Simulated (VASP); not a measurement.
Cu, 1 atom in the cell. The structure is cubic, space group Fm-3m (No. 225). The conventional cell has a = 3.510 Å, b = 3.510 Å, c = 3.510 Å, α = 90.00°, β = 90.00°, γ = 90.00°. Within 3.3 Å of Cu (site symmetry m-3m) lie 12 Cu at 2.48 Å. 

```yaml
Program: VASP 6.6.1
Task: single point
Functional: PBEsol
Dispersion: D3(BJ)
Potentials_or_basis: VASP PAW PBE potentials, release 64 (Cu)
Cutoff: 600 eV
k_mesh: 20 × 20 × 20
Occupations: gaussian, width 0.1 eV
Spin: no spin polarisation
Dipole_correction: no
Further_INCAR_settings: ALGO = Normal; EDIFF = 1e-06; NBANDS = 12
```

Potentials or basis: VASP PAW PBE potentials, release 64 (Cu).

Command:

```console
$ cat potpaw_PBE.64/Cu/POTCAR > POTCAR
$ mpirun -np 1 vasp_std > vasp.out
```

Hardware: 1 thread of Intel Xeon 8481C (shared host).

Problem. Estimate the wall time of this run.

Solution. Run time: 27 s on 1 thread of Intel Xeon 8481C, with other jobs on the host, peak memory 0.17 GiB. Counts: scf iterations 11, k points 256.
